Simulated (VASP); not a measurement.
**Gd2O: single point with PBE**

Gd2O:

```
Gd O
1.0
     3.58004    0.00000    0.00000
    -1.79002    3.10040    0.00000
     0.00000    0.00000    5.79019
Gd O
2 1
Direct
  0.66667 0.33333 0.76141
  0.33333 0.66667 0.23859
  0.00000 0.00000 0.00000
```

| Quantity | Value |
| --- | --- |
| Program | VASP 6.6.1 |
| Task | single point |
| Functional | PBE |
| Potentials or basis | VASP PAW PBE potentials, release 64 (Gd, O) |
| Cutoff | 520 eV |
| k mesh | 12 × 12 × 6 |
| Occupations | gaussian, width 0.1 eV |
| Spin | collinear spin, ferromagnetic start |
| Starting moments | [7.68, 7.68, 0.0] μB |

The pressure is 0.0 GPa, the largest force is 0.022 eV/Å and the net moment is 15.37 μB per cell. The site moments are Gd +6.97; O -0.01 μB and the valence electrons inside the program's atomic spheres are Gd 15.23; O 4.96.

Forces in eV/Å, atoms in the order of the input:
```
Gd   0.000  0.000 -0.022
Gd   0.000  0.000  0.022
O    0.000  0.000  0.000
```

Levels at points of the mesh, in eV from the Fermi level:
Spin up:
| k point | band 27 | band 28 | band 29 | band 30 | band 31 | band 32 |
| --- | --- | --- | --- | --- | --- | --- |
| (0.00, 0.00, 0.00) | -3.64 | -0.04 | 1.15 | 1.59 | 1.59 | 2.39 |
| (0.50, 0.00, 0.00) | -1.91 | -0.79 | -0.58 | 2.04 | 2.62 | 3.26 |
| (0.00, 0.00, 0.50) | -1.88 | -1.44 | 1.01 | 1.01 | 1.19 | 1.57 |
| (0.50, 0.00, 0.50) | -1.24 | -0.71 | -0.69 | 0.45 | 2.73 | 3.51 |
Spin down:
```
           k point  band 9  band 10  band 11  band 12  band 13  band 14  band 15  band 16  band 17  band 18
(0.00, 0.00, 0.00)  -18.39    -5.79    -5.23    -5.23    -2.50     0.02     0.39     0.42     0.55     0.55
(0.50, 0.00, 0.00)  -18.24    -5.69    -5.14    -4.97    -0.94     0.32     0.38     0.52     0.54     0.59
(0.00, 0.00, 0.50)  -18.22    -5.94    -5.25    -5.25    -0.95    -0.43     0.24     0.47     0.52     0.52
(0.50, 0.00, 0.50)  -18.28    -5.70    -5.10    -5.02    -0.20    -0.09     0.24     0.54     0.57     0.59
```

Run time: 23 min on 1 thread of Intel(R) Xeon(R) Platinum 8481C CPU @ 2.70GHz (Sapphire Rapids), on a shared host, peak memory 0.47 GiB.

Caveat: spin-orbit coupling is left out, which moves the levels of the heavy elements; without U or exact exchange the f levels are misplaced, which can close gaps and shift moments and volumes. The state reached can hang on the start; a lower one may exist.
